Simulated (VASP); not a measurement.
YbSe2: single point with PBE

Crystal: YbSe2.

```xyz
3
Lattice="0.0000 3.4086 3.4086 3.4086 0.0000 3.4086 3.4086 3.4086 0.0000" Properties=species:S:1:pos:R:3 pbc="T T T"
Yb    0.0000    0.0000    0.0000
Se    1.7043    1.7043    1.7043
Se    5.1129    5.1129    5.1129
```

```
Program             : VASP 6.6.1
Task                : single point
Functional          : PBE
Potentials or basis : VASP PAW PBE potentials, release 64 (Yb, Se)
Cutoff              : 520 eV
k mesh              : 15 × 15 × 15
Occupations         : gaussian, width 0.05 eV
Spin                : collinear spin, ferromagnetic start
Starting moments    : [1.0, 0.0, 0.0] μB
```

The pressure is 0.1 GPa. The band gap on the k mesh is zero (filled and empty bands overlap), the net moment is 0.00 μB per cell and the valence electrons inside the program's atomic spheres are Yb 22.02; Se 3.81.

Levels at points of the mesh, in eV from the Fermi level:
Spin up:
```tsv
k point	band 16	band 17	band 18	band 19	band 20	band 21
(0.00, 0.00, 0.00)	-0.42	0.43	0.43	0.43	3.37	3.37
```
Spin down:
```csv
k point,band 14,band 15,band 16,band 17,band 18,band 19,band 20,band 21,band 22,band 23
"(0.00, 0.00, 0.00)",-0.42,-0.42,-0.41,0.44,0.44,0.44,3.37,3.37,4.20,6.03
```

Run time: 19 min on 1 thread of Intel Xeon 6975P-C, with other jobs on the host, peak memory 0.58 GiB.

Caveat: spin-orbit coupling is left out, which moves the levels of the heavy elements; without U or exact exchange the f levels are misplaced, which can close gaps and shift moments and volumes. The state reached can hang on the start; a lower one may exist.
